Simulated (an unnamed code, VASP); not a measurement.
## LiNbO3: VASP beside the unnamed code

Contents of INCAR:

```
SYSTEM = LiNbO3
PREC = Accurate
ENCUT = 750
EDIFF = 1E-6
ISMEAR = 0
SIGMA = 0.1
LREAL = .False.
LASPH = .True.
NELM = 120
ALGO = Normal
ISIF = 2
LWAVE = .False.
LCHARG = .False.
GGA = PS
NBANDS = 45
GGA_COMPAT = .False.
```

File KPOINTS:

```
regular mesh
0
Gamma
  6 6 6
  0 0 0
```

Contents of POSCAR:

```
LiNbO3
1.0
    2.5752491681      1.4868208005      4.6247300000
   -2.5752491681      1.4868208005      4.6247300000
    0.0000000000     -2.9736416009      4.6247300000
Li Nb O
2 2 6
Direct
    0.2803000000      0.2803000000      0.2803000000
    0.7803000000      0.7803000000      0.7803000000
    0.0000600000      0.0000600000      0.0000600000
    0.5000600000      0.5000600000      0.5000600000
    0.1116500000      0.3587900000      0.7208700000
    0.7208700000      0.1116500000      0.3587900000
    0.3587900000      0.7208700000      0.1116500000
    0.2208700000      0.8587900000      0.6116500000
    0.8587900000      0.6116500000      0.2208700000
    0.6116500000      0.2208700000      0.8587900000
```

Input for the unnamed code:

```yaml
crystal:
  lattice:
    - [2.5752491681, 1.4868208005, 4.62473]
    - [-2.5752491681, 1.4868208005, 4.62473]
    - [0.0, -2.9736416009, 4.62473]
  atoms:
    - { symbol: Li, position: [0.2803, 0.2803, 0.2803] }
    - { symbol: Li, position: [0.7803, 0.7803, 0.7803] }
    - { symbol: Nb, position: [6.0e-05, 6.0e-05, 6.0e-05] }
    - { symbol: Nb, position: [0.50006, 0.50006, 0.50006] }
    - { symbol: O, position: [0.11165, 0.35879, 0.72087] }
    - { symbol: O, position: [0.72087, 0.11165, 0.35879] }
    - { symbol: O, position: [0.35879, 0.72087, 0.11165] }
    - { symbol: O, position: [0.22087, 0.85879, 0.61165] }
    - { symbol: O, position: [0.85879, 0.61165, 0.22087] }
    - { symbol: O, position: [0.61165, 0.22087, 0.85879] }
basis:
  ecutwfc: 420
kpoints:
  mp_grid: { grid: [6, 6, 6] }
hamiltonian:
  xc: pbesol
scf:
  occupations: { method: gaussian, width: 0.1 }
output:
  forces: true
  stress: true
  eigenvalues: true
```

Alike in both runs: task single point; functional PBEsol; k mesh 6 × 6 × 6; occupations gaussian, width 0.1 eV; no spin polarisation.

|  | VASP | unnamed code |
| --- | --- | --- |
| version | VASP 6.6.1 | unnamed code |
| potentials or method | VASP PAW PBE potentials, release 64 (Li_sv, Nb_sv, O) | scalar-relativistic, plane waves, PAW |
| plane-wave cutoff (eV) | 750 | 420 |
| valence electrons in the cell | 68 | 68 |

```csv
,VASP,unnamed code,unnamed code less VASP
gap on the k mesh at the Fermi level (eV),3.55,3.56,+0.010
least direct gap on the mesh (eV),3.56,3.57,+0.010
pressure (GPa),-1.1,-0.7,+0.36
"traceless stress, the component that is largest in VASP (GPa)",-0.31,-0.30,+0.011
rms of the force components (eV/Å),0.055,0.047,-0.0089
```

VASP's potentials were made for PBE, not for PBEsol. Atom by atom the forces differ by 0.012 eV/Å (rms over components).

Run times:

|  | VASP | unnamed code |
| --- | --- | --- |
| wall time | not given | 4.5 s |
| run on | 1 core | 4 threads |
| processor | virtual AMD Turin | Intel Xeon Platinum 8259CL (Skylake/Cascade Lake) |
| launch command | `mpirun -np 1 vasp_std > vasp.out` | `dft run input.yaml --threads 4 --pin off --max-ram 10240MiB --backend cpu --events-out ev --progress --plain --runs-dir out` |

Each run was timed once on a shared host, so it is rough. A run may also have computed things that aren't shown. The unnamed code was a development build.
